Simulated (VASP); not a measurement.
A run of VASP 6.6.1 is set up as follows.

The input POSCAR:

```
SiGe5N8
1.0
    7.9800534345      0.0000000000      0.0066348454
    0.0000000000      3.0498081989      0.0000000000
   -3.9842771344      0.0000000000      6.8928615546
Si Ge N
1 5 8
Direct
    0.5917864560      0.5000000000      0.8262824589
    0.8251825542      0.0000000000      0.2275009062
    0.7637896690      0.0000000000      0.5971431498
    0.2370015749      0.5000000000      0.4094395672
    0.1733214275      0.5000000000      0.7648630200
    0.4064477294      0.0000000000      0.1723020115
    0.3430298430      0.5000000000      0.6732471619
    0.6675426340      0.0000000000      0.3341582938
    0.6969314674      0.5000000000      0.6797159818
    0.6601490397      0.0000000000      0.9591132533
    0.0274371670      0.0000000000      0.6945221160
    0.9717631574      0.5000000000      0.2977532061
    0.3070339056      0.0000000000      0.3353917212
    0.3285833747      0.5000000000      0.0285671523
```

Contents of INCAR.step1:

```
SYSTEM = SiGe5N8
PREC = Accurate
ENCUT = 520
EDIFF = 1E-5
ISMEAR = 0
SIGMA = 0.01
LREAL = .FALSE.
LASPH = .TRUE.
NELM = 60
ALGO = Normal
ISIF = 2
LWAVE = .TRUE.
LCHARG = .FALSE.
NBANDS = 70
GGA = PE
KPAR = 8
```

INCAR.step2

```
SYSTEM = SiGe5N8
PREC = Accurate
ENCUT = 520
EDIFF = 1E-6
ISMEAR = 0
SIGMA = 0.01
LREAL = .FALSE.
LASPH = .TRUE.
NELM = 60
ALGO = Normal
ISIF = 2
LWAVE = .FALSE.
LCHARG = .FALSE.
GGA = PE
LHFCALC = .TRUE.
HFSCREEN = 0.2079
PRECFOCK = Fast
NBANDS = 70
ISTART = 1
KPAR = 8
```

The input KPOINTS:

```
Automatic mesh
0
G
  2 6 2
  0 0 0
```

Potentials or basis: VASP PAW PBE potentials, release 64 (Si, Ge_d, N).

Launch:

```console
$ cat potpaw_PBE.64/Si/POTCAR potpaw_PBE.64/Ge_d/POTCAR potpaw_PBE.64/N/POTCAR > POTCAR
$ cp INCAR.step1 INCAR
$ mpirun -np 8 vasp_std > vasp.out
$ cp INCAR.step2 INCAR
$ mpirun -np 8 vasp_std > vasp.out
```

**Question.** What does it give for the pressure?

**Answer.** -1.3 GPa.

**Question.** What does it give for the largest force?

**Answer.** 0.087 eV/Å.

**Question.** Estimate the band gap on the k mesh.

**Answer.** 4.13 eV.

Forces on the atoms (eV/Å):
```
Si  -0.018  0.000 -0.055
Ge  -0.015  0.000  0.027
Ge  -0.015  0.000  0.002
Ge   0.034  0.000  0.017
Ge   0.020  0.000  0.015
Ge   0.010  0.000  0.007
N   -0.055  0.000 -0.039
N   -0.002  0.000 -0.006
N    0.076  0.000 -0.042
N    0.031  0.000  0.045
N    0.024  0.000  0.040
N   -0.029  0.000 -0.036
N   -0.049  0.000 -0.010
N   -0.014  0.000  0.035
```

Caveat: the k points lie up to 0.46 Å⁻¹ apart; the PAW data sets were made with another functional, which shifts forces and pressure a little.

The HSE06 single point behind this (14 atoms in its input) took 59 min on 8 MPI ranks of Intel Xeon Platinum 8488C (Sapphire Rapids). The host was shared with other jobs, which can slow a run.
